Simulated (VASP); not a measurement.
# MnO (Fm-3m) in VASP: single point with PBE+U

Aim: the single point of MnO with PBE+U.

All numbers are computed with VASP 6.6.1; they aren't measurements. Logs are shortened: lines on timing, memory, paths and dates and some standing lists are left out, and cuts for length are marked.

## 1. The cell of the first run

It takes space group Fm-3m (No. 225, cubic). Conventional cell: a = 4.444 Å, b = 4.444 Å, c = 4.444 Å, α = 90.00°, β = 90.00°, γ = 90.00°. Within 2.9 Å of Mn (site symmetry m-3m) lie 6 O at 2.22 Å. Within 2.9 Å of O (site symmetry m-3m) lie 6 Mn at 2.22 Å.

## 2. Single point, PBE+U, collinear spin, ferromagnetic start

Contents of INCAR:

```
ALGO = Normal
EDIFF = 1E-6
ENCUT = 700
GGA = PE
GGA_COMPAT = F
ISIF = 2
ISMEAR = 0
ISPIN = 2
LASPH = T
LCHARG = F
LDAU = T
LDAUJ = 0.5 0
LDAUL = 2 -1
LDAUPRINT = 1
LDAUTYPE = 1
LDAUU = 6 0
LMAXMIX = 4
LORBIT = 11
LREAL = F
LWAVE = F
MAGMOM = 5 5 0 0
NBANDS = 33
NELM = 200
PREC = Accurate
SIGMA = 0.05
```

Contents of KPOINTS:

```
k-points
0
Gamma
  7 7 7
```

Contents of POSCAR:

```
MnO
1.0
    0.0000000000      2.2220003300      2.2220003300
    4.4440006600      2.2220003300      2.2220003300
    4.4440006600      4.4440006600      0.0000000000
Mn O
2 2
Direct
    0.0000000000      0.0000000000      0.0000000000
    0.0000000000      0.0000000000      0.5000000000
    0.5000000000      0.5000000000      0.0000000000
    0.5000000000      0.5000000000      0.5000000000
```

Potentials or basis: VASP PAW PBE potentials, release 64 (Mn_sv, O).

Started as:

```bash
cat potpaw_PBE.64/Mn_sv/POTCAR potpaw_PBE.64/O/POTCAR > POTCAR
mpirun -np 1 vasp_std > vasp.out
```

OUTCAR:

```text
EDIFF = 1E-6
   ENCUT = 700
   GGA = PE
   ISIF = 2
   ISMEAR = 0
   ISPIN = 2
   LASPH = T
   LORBIT = 11
   LREAL = F
   NELM = 200
   PREC = Accurate

 ion  position               nearest neighbor table
   1  0.000  0.000  0.000-   4 2.22   3 2.22   4 2.22   3 2.22   4 2.22   4 2.22
   2  0.000  0.000  0.500-   3 2.22   3 2.22   4 2.22   4 2.22   3 2.22   3 2.22
   3  0.500  0.500  0.000-   2 2.22   1 2.22   2 2.22   1 2.22   2 2.22   2 2.22
   4  0.500  0.500  0.500-   1 2.22   1 2.22   2 2.22   2 2.22   1 2.22   1 2.22

  LATTYP: Found a simple tetragonal cell.
 ALAT       =     3.1423830023
 C/A-ratio  =     1.4142135624

  Lattice vectors:

 A1 = (   0.0000000000,  -2.2220003300,   2.2220003300)
 A2 = (   0.0000000000,  -2.2220003300,  -2.2220003300)
 A3 = (   4.4440006600,   0.0000000000,   0.0000000000)

Analysis of symmetry for initial positions (statically):
=====================================================================
 Subroutine PRICEL returns following result:

  LATTYP: Found a face centered cubic cell.
 ALAT       =     4.4440006600
[... 12 lines left out ...]
 Subroutine GETGRP returns: Found 16 space group operations
 (whereof 16 operations were pure point group operations)
 out of a pool of 16 trial point group operations.

The static configuration has the point symmetry D_4h.

Analysis of symmetry for dynamics (positions and initial velocities):
=====================================================================
 Subroutine PRICEL returns following result:

  LATTYP: Found a face centered cubic cell.
 ALAT       =     4.4440006600
[... 12 lines left out ...]
 Subroutine GETGRP returns: Found 16 space group operations
 (whereof 16 operations were pure point group operations)
 out of a pool of 16 trial point group operations.

The dynamic configuration has the point symmetry D_4h.

Analysis of structural, dynamic, and magnetic symmetry:
=====================================================================
 Subroutine PRICEL returns following result:

  LATTYP: Found a face centered cubic cell.
 ALAT       =     4.4440006600
[... 12 lines left out ...]
 Subroutine GETGRP returns: Found 16 space group operations
 (whereof 16 operations were pure point group operations)
 out of a pool of 16 trial point group operations.

The overall configuration has the point symmetry D_4h.

 Subroutine INISYM returns: Found 16 space group operations
 (whereof 16 operations are pure point group operations),
 and found     2 'primitive' translations

----------------------------------------------------------------------------------------

                                     Primitive cell

  volume of cell :      21.9413

  direct lattice vectors                    reciprocal lattice vectors
    -2.222000330  2.222000330  0.000000000    -0.225022469  0.225022469 -0.225022469
    -2.222000330  0.000000000  2.222000330    -0.225022469 -0.225022469  0.225022469
     0.000000000  2.222000330  2.222000330     0.225022469  0.225022469  0.225022469

  length of vectors
     3.142383002  3.142383002  3.142383002     0.389750349  0.389750349  0.389750349

  position of ions in fractional coordinates (direct lattice)
[... 138 lines left out ...]
  0.0000  0.0120  0.0000 -0.0000 -0.0000
 -0.0000  0.0000  0.0460 -0.0000  0.0000
  0.0000 -0.0000 -0.0000  0.0120  0.0000
  0.0000 -0.0000  0.0000  0.0000  0.0460

 occupancies and eigenvectors

  o =  0.0120  v =  0.0000  0.0000  0.0000  0.0000  0.0000  0.0000 -1.0000  0.0000  0.0000 -0.0000      0.0000  0.0000  0.0000  0.0000  0.0000  0.0000  0.0000  0.0000  0.0000  0.0000
  o =  0.0120  v =  0.0000  0.0000  0.0000  0.0000  0.0000  0.0000 -0.0000 -0.0000 -1.0000  0.0000      0.0000  0.0000  0.0000  0.0000  0.0000  0.0000  0.0000  0.0000  0.0000  0.0000
  o =  0.0120  v =  0.0000  0.0000  0.0000  0.0000  0.0000  1.0000  0.0000  0.0000  0.0000  0.0000      0.0000  0.0000  0.0000  0.0000  0.0000  0.0000  0.0000  0.0000  0.0000  0.0000
  o =  0.0460  v =  0.0000  0.0000  0.0000  0.0000  0.0000  0.0000  0.0000  0.5000 -0.0000 -0.8660      0.0000  0.0000  0.0000  0.0000  0.0000  0.0000  0.0000  0.0000  0.0000  0.0000
  o =  0.0460  v =  0.0000  0.0000  0.0000  0.0000  0.0000  0.0000 -0.0000 -0.8660 -0.0000 -0.5000      0.0000  0.0000  0.0000  0.0000  0.0000  0.0000  0.0000  0.0000  0.0000  0.0000
  o =  0.9241  v =  0.0000  1.0000 -0.0000 -0.0000 -0.0000  0.0000  0.0000  0.0000  0.0000  0.0000      0.0000  0.0000  0.0000  0.0000  0.0000  0.0000  0.0000  0.0000  0.0000  0.0000
  o =  0.9241  v =  0.0000 -0.0000  0.0000 -1.0000 -0.0000  0.0000  0.0000  0.0000  0.0000  0.0000      0.0000  0.0000  0.0000  0.0000  0.0000  0.0000  0.0000  0.0000  0.0000  0.0000
  o =  0.9241  v =  1.0000  0.0000  0.0000  0.0000  0.0000  0.0000  0.0000  0.0000  0.0000  0.0000      0.0000  0.0000  0.0000  0.0000  0.0000  0.0000  0.0000  0.0000  0.0000  0.0000
  o =  0.9564  v =  0.0000  0.0000 -0.5000 -0.0000  0.8660  0.0000  0.0000  0.0000  0.0000  0.0000      0.0000  0.0000  0.0000  0.0000  0.0000  0.0000  0.0000  0.0000  0.0000  0.0000
  o =  0.9564  v =  0.0000  0.0000  0.8660 -0.0000  0.5000  0.0000  0.0000  0.0000  0.0000  0.0000      0.0000  0.0000  0.0000  0.0000  0.0000  0.0000  0.0000  0.0000  0.0000  0.0000

atom =   2  type =  1  l = 2

 onsite density matrix

spin component  1

  0.9241 -0.0000 -0.0000  0.0000 -0.0000
 -0.0000  0.9241  0.0000  0.0000 -0.0000
 -0.0000  0.0000  0.9564  0.0000  0.0000
  0.0000  0.0000  0.0000  0.9241 -0.0000
 -0.0000 -0.0000  0.0000 -0.0000  0.9564

spin component  2

  0.0120 -0.0000  0.0000 -0.0000  0.0000
 -0.0000  0.0120  0.0000 -0.0000  0.0000
  0.0000  0.0000  0.0460 -0.0000  0.0000
 -0.0000 -0.0000 -0.0000  0.0120  0.0000
  0.0000  0.0000  0.0000  0.0000  0.0460

 occupancies and eigenvectors

  o =  0.0120  v =  0.0000  0.0000  0.0000  0.0000  0.0000  0.0000  1.0000 -0.0000 -0.0000 -0.0000      0.0000  0.0000  0.0000  0.0000  0.0000  0.0000  0.0000  0.0000  0.0000  0.0000
  o =  0.0120  v =  0.0000  0.0000  0.0000  0.0000  0.0000  1.0000 -0.0000 -0.0000  0.0020 -0.0000      0.0000  0.0000  0.0000  0.0000  0.0000  0.0000  0.0000  0.0000  0.0000  0.0000
  o =  0.0120  v =  0.0000  0.0000  0.0000  0.0000  0.0000  0.0020 -0.0000  0.0000 -1.0000  0.0000      0.0000  0.0000  0.0000  0.0000  0.0000  0.0000  0.0000  0.0000  0.0000  0.0000
  o =  0.0460  v =  0.0000  0.0000  0.0000  0.0000  0.0000  0.0000  0.0000  0.5000  0.0000 -0.8660      0.0000  0.0000  0.0000  0.0000  0.0000  0.0000  0.0000  0.0000  0.0000  0.0000
  o =  0.0460  v =  0.0000  0.0000  0.0000  0.0000  0.0000 -0.0000 -0.0000 -0.8660 -0.0000 -0.5000      0.0000  0.0000  0.0000  0.0000  0.0000  0.0000  0.0000  0.0000  0.0000  0.0000
  o =  0.9241  v =  0.0000 -1.0000 -0.0000 -0.0000  0.0000  0.0000  0.0000  0.0000  0.0000  0.0000      0.0000  0.0000  0.0000  0.0000  0.0000  0.0000  0.0000  0.0000  0.0000  0.0000
  o =  0.9241  v =  0.0000 -0.0000 -0.0000  1.0000  0.0000  0.0000  0.0000  0.0000  0.0000  0.0000      0.0000  0.0000  0.0000  0.0000  0.0000  0.0000  0.0000  0.0000  0.0000  0.0000
  o =  0.9241  v =  1.0000  0.0000  0.0000  0.0000  0.0000  0.0000  0.0000  0.0000  0.0000  0.0000      0.0000  0.0000  0.0000  0.0000  0.0000  0.0000  0.0000  0.0000  0.0000  0.0000
  o =  0.9564  v =  0.0000  0.0000 -0.5000 -0.0000  0.8660  0.0000  0.0000  0.0000  0.0000  0.0000      0.0000  0.0000  0.0000  0.0000  0.0000  0.0000  0.0000  0.0000  0.0000  0.0000
  o =  0.9564  v =  0.0000 -0.0000  0.8660  0.0000  0.5000  0.0000  0.0000  0.0000  0.0000  0.0000      0.0000  0.0000  0.0000  0.0000  0.0000  0.0000  0.0000  0.0000  0.0000  0.0000

 number of electron      42.0000005 magnetization       9.9999997

 Free energy of the ion-electron system (eV)
  ---------------------------------------------------
  ext. energy  EPLUGINS =         0.00000000
  ---------------------------------------------------
  free energy    TOTEN  =       -29.92106741 eV

  energy without entropy =      -29.92106741  energy(sigma->0) =      -29.92106741

 E-fermi :   8.6056     XC(G=0): -11.8363

 val. band max:        8.2974739497   @ k =   0.4286   0.0000   0.0000
 cond. band min:       8.9069447352   @ k =   0.0000   0.0000   0.0000
 fundamental gap:      0.6094707854
 Fermi energy:         8.6055571396

 spin component 1

 k-point     1 :       0.0000    0.0000    0.0000
  band No.  band energies     occupation
      1     -72.3345      1.00000
      2     -72.3259      1.00000
      3     -41.1375      1.00000
      4     -41.1034      1.00000
      5     -41.1034      1.00000
      6     -41.0800      1.00000
[... 1721 lines left out ...]
     32      24.2264      0.00000
     33      25.9067      0.00000

 [... further k-points ...]

------------------------ aborting loop because EDIFF is reached ----------------------------------------

  FORCE on cell =-STRESS in cart. coord.  units (eV):
  Direction    XX          YY          ZZ          XY          YZ          ZX
  --------------------------------------------------------------------------------------
  -------------------------------------------------------------------------------------
  Total        1.9743754      1.9753746      1.9753746     -0.0000000      0.0000000      0.0000000
  in kB       72.0855083     72.1219910     72.1219910     -0.0000000      0.0000000      0.0000000
  external PRESSURE =      72.1098301 kB  Pullay stress =       0.0000000 kB

 VOLUME and BASIS-vectors are now :
 -----------------------------------------------------------------------------
  energy-cutoff  :      700.00
  volume of cell :       43.88
      direct lattice vectors                 reciprocal lattice vectors
     0.000000000  2.222000330  2.222000330    -0.225022469  0.225022469  0.225022469
     4.444000660  2.222000330  2.222000330     0.225022469 -0.225022469  0.225022469
     4.444000660  4.444000660  0.000000000     0.000000000  0.225022469 -0.225022469

 POSITION                                       TOTAL-FORCE (eV/Angst)
 -----------------------------------------------------------------------------------
      0.00000      0.00000      0.00000        -0.000000      0.000000     -0.000000
      2.22200      2.22200      0.00000        -0.000000      0.000000      0.000000
      2.22200      2.22200      2.22200        -0.000000     -0.000000      0.000000
      4.44400      4.44400      2.22200         0.000000     -0.000000     -0.000000
 -----------------------------------------------------------------------------------
    total drift:                                0.000000      0.000000      0.000000

  FREE ENERGIE OF THE ION-ELECTRON SYSTEM (eV)
  ---------------------------------------------------
  free  energy   TOTEN  =       -29.9210674107 eV

  energy  without entropy=      -29.9210674107  energy(sigma->0) =      -29.92106741

 total charge

# of ion       s       p       d       tot
------------------------------------------
    1        2.117   6.015   4.788  12.920
    2        2.117   6.015   4.788  12.920
    3        1.550   3.466   0.000   5.016
    4        1.550   3.466   0.000   5.016
--------------------------------------------------
tot          7.333  18.963   9.576  35.872

 magnetization (x)

# of ion       s       p       d       tot
------------------------------------------
    1        0.022   0.016   4.536   4.574
    2        0.022   0.016   4.536   4.574
    3        0.023   0.124   0.000   0.147
    4        0.023   0.124   0.000   0.147
--------------------------------------------------
tot          0.091   0.279   9.073   9.443
```

Run time: 4.8 min. Hardware: 1 thread of Intel Xeon Platinum 8259CL at 2.50GHz (Skylake/Cascade Lake), shared host; peak memory 0.37 GiB.

What came out:

- Free energy: -29.9211 eV
- Pressure: 7.2 GPa
- Band gap on the k mesh: 0.61 eV
- Net moment: 10.00 μB per cell
- Site moments: Mn +4.57; O +0.15 μB
- Valence electrons inside the program's atomic spheres: Mn 12.92; O 5.02

Levels at points of the mesh, in eV from the valence-band top:
Spin up:
| k point | band 23 | band 24 | band 25 | band 26 | band 27 | band 28 | band 29 | band 30 |
| --- | --- | --- | --- | --- | --- | --- | --- | --- |
| (0.00, 0.00, 0.00) | -3.19 | -2.43 | -2.43 | -2.43 | 0.61 | 6.04 | 9.03 | 10.65 |
Spin down:
```csv
k point,band 13,band 14,band 15,band 16,band 17,band 18,band 19,band 20
"(0.00, 0.00, 0.00)",-3.15,-2.14,-2.14,-2.14,1.92,1.92,4.05,4.05
```

Eigenvalues of the final occupation matrices:
```csv
site,spin,trace,eigenvalues
site 1 d,1,4.69,0.92 0.92 0.92 0.96 0.96
site 1 d,2,0.13,0.01 0.01 0.01 0.05 0.05
site 2 d,1,4.69,0.92 0.92 0.92 0.96 0.96
site 2 d,2,0.13,0.01 0.01 0.01 0.05 0.05
```

Caveat: the cell stands under pressure; an odd mesh through Γ misses points on the zone boundary, where band edges can lie; the run started ferromagnetic, and an antiferromagnetic order may lie lower in energy.
